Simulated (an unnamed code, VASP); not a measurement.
**InSb in VASP and in the unnamed code**

INCAR

```
SYSTEM = InSb
PREC     = Accurate       ! precision mode
ENCUT    = 520            ! plane-wave cutoff, eV
EDIFF    = 1E-6           ! SCF threshold, eV
ISMEAR   = -1             ! smearing method
SIGMA    = 0.08           ! smearing width, eV
LREAL    = .False.        ! projectors in reciprocal space
LASPH    = .True.         ! aspherical terms in the spheres
NELM     = 80             ! most SCF steps
ALGO     = Normal         ! electronic algorithm
ISIF     = 2              ! what is computed and relaxed
LWAVE    = .False.        ! write WAVECAR
LCHARG   = .False.        ! write CHGCAR
GGA      = PE             ! functional
NBANDS   = 26             ! bands
```

KPOINTS

```
Automatic mesh
0
Gamma
  6 6 11
  0 0 0
```

File POSCAR:

```
InSb
1.0
    5.2476427844      0.0000000000      0.0000000000
    0.0000000000      5.5953958530      0.0000000000
    0.0000000000      0.0000000000      3.0004722510
In Sb
2 2
Direct
    0.0000000000      0.0000000000      0.0000000000
    0.5000000000      0.5000000000      0.0000000000
    0.5000000000      0.0000000000      0.8350000000
    0.0000000000      0.5000000000      0.1650000000
```

Input for the unnamed code:

```yaml
crystal:
  lattice:
    - [5.2476427844, 0.0, 0.0]
    - [0.0, 5.595395853, 0.0]
    - [0.0, 0.0, 3.000472251]
  atoms:
    - { symbol: In, position: [0.0, 0.0, 0.0] }
    - { symbol: In, position: [0.5, 0.5, 0.0] }
    - { symbol: Sb, position: [0.5, 0.0, 0.835] }
    - { symbol: Sb, position: [0.0, 0.5, 0.165] }
kpoints:
  mp_grid: { grid: [6, 6, 11] }
  band_path:
    path:
      - [0.0, 0.0, 0.0]
      - [0.5, 0.0, 0.0]
      - [0.5, 0.5, 0.0]
      - [0.0, 0.5, 0.0]
      - [0.0, 0.0, 0.0]
      - [0.0, 0.0, 0.5]
      - [0.5, 0.0, 0.5]
      - [0.5, 0.5, 0.5]
      - [0.0, 0.5, 0.5]
    npoints: 5
scf:
  occupations: { method: fermi_dirac, width: 0.08 }
hamiltonian:
  xc: pbe
  pseudopotentials: { kind: all_electron, lapw: { basis_error: 0.001 } }
output:
  forces: true
  stress: true
  eigenvalues: true
```

Change from the starting cell: volume scaled by 0.94.

Alike in both runs: task single point; functional PBE; k mesh 6 × 6 × 11; occupations fermi-dirac, width 0.08 eV; no spin polarisation.

```csv
,VASP,unnamed code
version,VASP 6.6.1,unnamed code
potentials or method,"VASP PAW PBE potentials, release 64 (In_d, Sb), cutoff 520 eV","all-electron LAPW, scalar-relativistic"
```

VASP gave:

```
pressure (GPa)                                                : 26.4
traceless stress, the component that is largest in VASP (GPa) : 14.97
rms of the force components (eV/Å)                            : 0.409
```

Problem. What did the unnamed code give for the same quantities?

Solution. Pressure (GPa): 26.4; traceless stress, the component that is largest in VASP (GPa): 15.01; rms of the force components (eV/Å): 0.410.

Atom by atom the forces differ by 0.001 eV/Å (rms over components). The unnamed code ran all-electron here, and VASP with PAW potentials.

Neither program's run includes spin-orbit coupling.

Cost of the runs:

|  | VASP | unnamed code |
| --- | --- | --- |
| wall time | not given | 92 s |
| run on | 1 core | 1 thread |
| processor | virtual AMD Turin | Intel Xeon Platinum 8488C (Sapphire Rapids) |
| launch command | `mpirun -np 1 vasp_std > vasp.out` | `dft run input.yaml --threads 1 --pin off --max-ram 4096MiB --backend cpu --events-out ev --progress --plain --runs-dir out` |

Each time is that of a single run on a host shared with other jobs, which can slow it. A time includes anything else that the run computed. The unnamed code was a development build. These times show the scale of the cost.
